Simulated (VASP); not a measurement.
# NiO: single point with PBE+U

Crystal: NiO.

```
Ni O
1.0
     1.50317    0.86788    2.45418
    -1.50317    0.86788    2.45418
     0.00000   -5.20177   -0.00197
Ni O
2 2
Direct
  0.00000 0.00000 0.00000
  0.50000 0.50000 0.50000
  0.75000 0.75000 0.25000
  0.25000 0.25000 0.75000
```

```yaml
Program: VASP 6.6.1
Task: single point
Functional: PBE
Potentials_or_basis: VASP PAW PBE potentials, release 64 (Ni, O)
Cutoff: 600 eV
k_mesh: 8 × 8 × 4
Occupations: gaussian, width 0.1 eV
Spin: collinear spin, antiferromagnetic start
Starting_moments: "[1.8, -1.8, 0.0, 0.0] μB"
Hubbard_terms: Ni d U = 6.2 eV
```

* Pressure: -8.1 GPa
* Band gap on the k mesh: 3.04 eV
* Net moment: 0.00 μB per cell
* Site moments: Ni +1.76, -1.76; O +0.00 μB
* Valence electrons inside the program's atomic spheres: Ni 8.91; O 5.00

Levels at points of the mesh, in eV from the valence-band top:
Spin up:
```csv
k point,band 14,band 15,band 16,band 17,band 18,band 19
"(0.00, 0.00, 0.00)",-0.68,-0.68,-0.67,3.04,4.24,4.24
"(0.50, 0.00, 0.00)",-1.66,-1.22,-0.58,4.17,4.19,8.75
"(0.50, 0.50, 0.00)",-1.97,-0.63,-0.53,4.41,4.54,7.16
"(0.00, 0.00, 0.50)",-1.25,0.00,0.00,4.11,4.11,5.75
"(0.50, 0.00, 0.50)",-1.97,-0.63,-0.52,4.41,4.54,7.16
"(0.50, 0.50, 0.50)",-1.66,-1.22,-0.59,4.17,4.19,8.75
```
Spin down:
```csv
k point,band 12,band 13,band 14,band 15,band 16,band 17,band 18,band 19,band 20,band 21
"(0.00, 0.00, 0.00)",-0.70,-0.70,-0.68,-0.68,-0.67,3.04,4.24,4.24,7.15,11.32
"(0.50, 0.00, 0.00)",-2.21,-1.87,-1.66,-1.22,-0.58,4.17,4.19,8.75,9.05,10.93
"(0.50, 0.50, 0.00)",-2.03,-1.98,-1.97,-0.63,-0.53,4.41,4.54,7.16,7.49,11.31
"(0.00, 0.00, 0.50)",-1.93,-1.26,-1.25,0.00,0.00,4.11,4.11,5.75,5.87,13.00
"(0.50, 0.00, 0.50)",-2.03,-1.98,-1.97,-0.63,-0.52,4.41,4.54,7.16,7.49,11.31
"(0.50, 0.50, 0.50)",-2.21,-1.87,-1.66,-1.22,-0.59,4.17,4.19,8.75,9.05,10.93
```

Eigenvalues of the final occupation matrices:
```tsv
site	spin	trace	eigenvalues
site 1 d	1	5.00	0.98 0.98 0.98 1.02 1.02
site 1 d	2	3.23	0.14 0.14 0.98 0.98 0.98
site 2 d	1	3.23	0.14 0.14 0.98 0.98 0.98
site 2 d	2	5.00	0.98 0.98 0.98 1.02 1.02
```

Wall time 2.4 min on 1 thread of Oxide Virtual Turin-like Processor (shared host), peak memory 0.25 GiB.

Caveat: the cell stands under tension. The state reached can hang on the start; a lower one may exist.
